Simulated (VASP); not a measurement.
TiO2:

```
CELL_PARAMETERS angstrom
4.51500 0.00000 0.00000
0.00000 5.49700 0.00000
0.00000 0.00000 4.93900
ATOMIC_POSITIONS crystal
Ti 0.00000 0.17100 0.25000
Ti 0.50000 0.32900 0.75000
Ti 0.00000 0.82900 0.75000
Ti 0.50000 0.67100 0.25000
O 0.28600 0.37600 0.41200
O 0.21400 0.12400 0.91200
O 0.78600 0.12400 0.58800
O 0.71400 0.37600 0.08800
O 0.71400 0.62400 0.58800
O 0.78600 0.87600 0.08800
O 0.21400 0.87600 0.41200
O 0.28600 0.62400 0.91200
```

* Program: VASP 6.6.1
* Task: relaxation of the atoms
* Functional: PBE
* Potentials or basis: VASP PAW PBE potentials, release 64 (Ti_sv, O)
* Cutoff: 520 eV
* k mesh: 5 × 4 × 4
* Occupations: fermi-dirac, width 0.02 eV
* Spin: no spin polarisation

At the start: pressure 7.5 GPa; volume 10.22 Å³/atom.

Q: How do energy, volume and symmetry change on relaxing?

A: Over 10 steps the energy falls by 16.7 meV/atom at a fixed cell; space group Pbcn (No. 60, to 0.1 Å) before and after.

Step by step:
```tsv
step	energy change (eV)	largest force (eV/Å)	pressure (GPa)
1	0.0000	0.6950	7.51
2	-0.1258	0.3168	7.26
3	-0.1436	0.3124	7.33
4	-0.1790	0.1764	6.66
5	-0.1933	0.1091	5.98
6	-0.1933	0.1157	5.94
7	-0.1969	0.0860	5.87
8	-0.2005	0.0293	5.69
9	-0.2005	0.0273	5.70
10	-0.2008	0.0104	5.74
```

Final structure:
```
CELL_PARAMETERS angstrom
4.51500 0.00000 0.00000
0.00000 5.49700 0.00000
0.00000 0.00000 4.93900
ATOMIC_POSITIONS crystal
Ti 0.00000 0.17387 0.25000
Ti 0.50000 0.32613 0.75000
Ti 0.00000 0.82613 0.75000
Ti 0.50000 0.67387 0.25000
O 0.27041 0.38237 0.41973
O 0.22959 0.11763 0.91973
O 0.77041 0.11763 0.58027
O 0.72959 0.38237 0.08027
O 0.72959 0.61763 0.58027
O 0.77041 0.88237 0.08027
O 0.22959 0.88237 0.41973
O 0.27041 0.61763 0.91973
```

The PBE relaxation behind this (12 atoms in its input) needed 9.8 min on 2 MPI ranks of Intel Xeon Platinum 8259CL (Skylake/Cascade Lake). Command: `mpirun -np 2 vasp_std > vasp.out`. The host was shared with other jobs, which can slow a run.
